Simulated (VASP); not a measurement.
# Ti in VASP: single point with PBE+D3(BJ)

Aim: the single point of Ti with PBE+D3(BJ).

Program: VASP 6.6.1. These are calculated values, not measurements. Logs are shortened: lines on timing, memory, paths and dates and some standing lists are left out, and cuts for length are marked.

## (1) The cell of the first run

The cell holds a slab with vacuum, 4 atoms: a = 2.886 Å, b = 2.886 Å, c = 28.350 Å, α = 90.00°, β = 90.00°, γ = 120.00°.

## (2) Single point, PBE+D3(BJ)

The input, INCAR:

```
SYSTEM = Ti
PREC     = Accurate       ! precision mode
ENCUT    = 400            ! plane-wave cutoff, eV
EDIFF    = 1E-6           ! SCF threshold, eV
ISMEAR   = 1              ! smearing method
SIGMA    = 0.1            ! smearing width, eV
LREAL    = .False.        ! projectors in reciprocal space
LASPH    = .True.         ! aspherical terms in the spheres
NELM     = 120            ! most SCF steps
ALGO     = Normal         ! electronic algorithm
ISIF     = 2              ! what is computed and relaxed
LWAVE    = .False.        ! write WAVECAR
LCHARG   = .False.        ! write CHGCAR
LDIPOL   = .True.       
IDIPOL   = 3            
DIPOL    = 0.5 0.5 0.330
GGA      = PE             ! functional
IVDW     = 12             ! dispersion correction
NBANDS   = 32             ! bands
GGA_COMPAT= .False.      
NELMDL   = -8
```

The input, KPOINTS:

```
regular mesh
0
Gamma
  15 15 1
  0 0 0
```

The input, POSCAR:

```
Ti
1.0
    2.8856570693      0.0000000000      0.0000000000
   -1.4428285347      2.4990523286      0.0000000000
    0.0000000000      0.0000000000     28.3497085732
Ti
4
Direct
    0.3333333333      0.6666666667      0.2116423872
    0.6666666667      0.3333333333      0.2880537145
    0.3333333333      0.6666666667      0.3715527676
    0.6666666667      0.3333333333      0.4498778793
```

Potentials or basis: VASP PAW PBE potentials, release 64 (Ti_sv).

Command:

```console
$ cat potpaw_PBE.64/Ti_sv/POTCAR > POTCAR
$ mpirun -np 1 vasp_std > vasp.out
```

OUTCAR:

```text
SYSTEM = Ti
   PREC = Accurate
   ENCUT = 400
   EDIFF = 1E-6
   ISMEAR = 1
   LREAL = .False.
   LASPH = .True.
   NELM = 120
   ISIF = 2
   GGA = PE
   IVDW = 12
   NELMDL = -8
 IVDW          = 12

 ion  position               nearest neighbor table
   1  0.333  0.667  0.212-   2 2.73   2 2.73   2 2.73
   2  0.667  0.333  0.288-   1 2.73   1 2.73   1 2.73   3 2.89   3 2.89   3 2.89
   3  0.333  0.667  0.372-   4 2.78   4 2.78   4 2.78   2 2.89   2 2.89   2 2.89
   4  0.667  0.333  0.450-   3 2.78   3 2.78   3 2.78

  LATTYP: Found a hexagonal cell.
 ALAT       =     2.8856570693
 C/A-ratio  =     9.8243512283

  Lattice vectors:

 A1 = (   2.8856570693,   0.0000000000,   0.0000000000)
 A2 = (  -1.4428285347,   2.4990523286,   0.0000000000)
 A3 = (   0.0000000000,   0.0000000000,  28.3497085732)

Analysis of symmetry for initial positions (statically):
=====================================================================
 Subroutine PRICEL returns:
 Original cell was already a primitive cell.

 Routine SETGRP: Setting up the symmetry group for a
 hexagonal supercell.

 Subroutine GETGRP returns: Found  6 space group operations
 (whereof  6 operations were pure point group operations)
 out of a pool of 24 trial point group operations.

The static configuration has the point symmetry C_3v.

Analysis of symmetry for dynamics (positions and initial velocities):
=====================================================================
 Subroutine PRICEL returns:
 Original cell was already a primitive cell.

 Routine SETGRP: Setting up the symmetry group for a
 hexagonal supercell.

 Subroutine GETGRP returns: Found  6 space group operations
 (whereof  6 operations were pure point group operations)
 out of a pool of 24 trial point group operations.

The dynamic configuration has the point symmetry C_3v.

 Subroutine INISYM returns: Found  6 space group operations
 (whereof  6 operations are pure point group operations),
 and found     1 'primitive' translations

----------------------------------------------------------------------------------------

                                     Primitive cell

  volume of cell :     204.4413

  direct lattice vectors                    reciprocal lattice vectors
     2.885657069  0.000000000  0.000000000     0.346541525  0.200075842  0.000000000
    -1.442828535  2.499052329  0.000000000     0.000000000  0.400151685  0.000000000
[... 97 lines left out ...]
   POTIM  = 0.5000    time-step for ionic-motion
   TEBEG  =    0.0;   TEEND  =   0.0 temperature during run
   PSTRESS=    0.0 pullay stress
   NELECT =      48.0000    total number of electrons
   NUPDOWN=      -1.0000    fix difference up-down
   EMIN   =  10.00;   EMAX   =-10.00  energy-range for DOS
   EFERMI =   0.00;   METHOD = LEGACY
   ISMEAR =     1;   SIGMA  =   0.10  broadening in eV -4-tet -1-fermi 0-gaus
   EFERMI_NEDOS =   21; number of points for ismear=-14 and -15
   IALGO  =     38    algorithm
   IMIX   =      4    mixing-type and parameters
     AMIX     =   0.40;   BMIX     =  1.00
     AMIX_MAG =   1.60;   BMIX_MAG =  1.00
  volume/ion in A,a.u.               =      51.11       344.91
  Fermi-wavevector in a.u.,A,eV,Ry     =   1.009948  1.908525 13.877874  1.019995
  Thomas-Fermi vector in A             =   2.142907
   LORBIT       =      0    0 simple, 1 ext, 2 COOP (PROOUT), +10 PAW based schemes
   GGA     = PE    functional components
   LHFCALC =     F    Hartree Fock is set to
   AEXX    =    0.0000 exact exchange contribution
   IVDW    =    12    specifies the selected vdW correction
   LEPSILON=     F    determine dielectric tensor
   LRPA    =     F    only Hartree local field effects (RPA)
 non-spin polarized calculation
 Methfessel and Paxton  Order N= 1 SIGMA  =   0.10
  energy-cutoff  :      400.00
  volume of cell :      204.44
 maximum number of plane-waves:      3753
 NGX is ok and might be reduce to    20

 dipolmoment           0.000000      0.000000     -0.014100 electrons x Angstroem

 number of electron      48.0000001 magnetization

 dipolmoment           0.000000      0.000000      0.001668 electrons x Angstroem

 Free energy of the ion-electron system (eV)
  ---------------------------------------------------
  ext. energy  EPLUGINS =         0.00000000
  ---------------------------------------------------
  free energy    TOTEN  =       -29.45547388 eV

  energy without entropy =      -29.45580119  energy(sigma->0) =      -29.45558299

 E-fermi :  -0.0781     XC(G=0):  -4.5550

 val. band max:       -0.0864287159   @ k =   0.2667   0.0000   0.0000
 cond. band min:      -0.0758573808   @ k =   0.3333   0.0000   0.0000
 fundamental gap:      0.0105713351
 Fermi energy:        -0.0780715961

 k-point     1 :       0.0000    0.0000    0.0000
  band No.  band energies     occupation
      1     -56.9448      2.00000
      2     -56.9189      2.00000
      3     -56.7197      2.00000
      4     -56.6497      2.00000
      5     -33.4795      2.00000
      6     -33.3858      2.00000
[... 829 lines left out ...]
     31       2.1090      0.00000
     32       2.7203      0.00000

 [... further k-points ...]

------------------------ aborting loop because EDIFF is reached ----------------------------------------

 vacuum level on the upper side and lower side of the slab       (xc-potential included)        -0.107        -0.176

 Edisp (eV)   -1.88173

 E8    (eV) :    -0.9255

  FORCE on cell =-STRESS in cart. coord.  units (eV):
  Direction    XX          YY          ZZ          XY          YZ          ZX
  --------------------------------------------------------------------------------------
  -------------------------------------------------------------------------------------
  Total      -0.96210    -0.96210    -0.98696     0.00000     0.00000     0.00000
  in kB      -7.53980    -7.53980    -7.73469     0.00000     0.00000     0.00000
  external pressure =       -7.60 kB  Pullay stress =        0.00 kB

 VOLUME and BASIS-vectors are now :
 -----------------------------------------------------------------------------
  energy-cutoff  :      400.00
  volume of cell :      204.44
      direct lattice vectors                 reciprocal lattice vectors
     2.885657069  0.000000000  0.000000000     0.346541525  0.200075842  0.000000000
    -1.442828535  2.499052329  0.000000000     0.000000000  0.400151685  0.000000000
     0.000000000  0.000000000 28.349708573     0.000000000  0.000000000  0.035273731

 POSITION                                       TOTAL-FORCE (eV/Angst)
 -----------------------------------------------------------------------------------
     -0.00000      1.66603      6.00000         0.000000     -0.000000      0.015045
      1.44283      0.83302      8.16624        -0.000000     -0.000000     -0.055744
     -0.00000      1.66603     10.53341        -0.000000     -0.000000      0.319048
      1.44283      0.83302     12.75391        -0.000000      0.000000     -0.278349
 -----------------------------------------------------------------------------------
    total drift:                                0.000000      0.000000      0.000147

  FREE ENERGIE OF THE ION-ELECTRON SYSTEM (eV)
  ---------------------------------------------------
  free  energy   TOTEN  =       -31.3371993454 eV

  energy  without entropy=      -31.3375266496  energy(sigma->0) =      -31.33730845

 vacuum level on the upper side and lower side of the slab         4.350         4.285
```

Run time: 4.7 min. Hardware: 1 thread of Intel Xeon 8481C, shared host; peak memory 0.32 GiB.

Results:

| Item | Value |
| --- | --- |
| Free energy | -31.3372 eV |
| Largest force | 0.319 eV/Å |
| Band gap on the k mesh | zero (bands 24 and 25 overlap by 1.16 eV) |
| Dispersion energy per atom | -0.470 eV |

Forces in eV/Å, atoms in the order of the input:
```
Ti   0.000  0.000  0.015
Ti   0.000  0.000 -0.056
Ti   0.000  0.000  0.319
Ti   0.000  0.000 -0.278
```
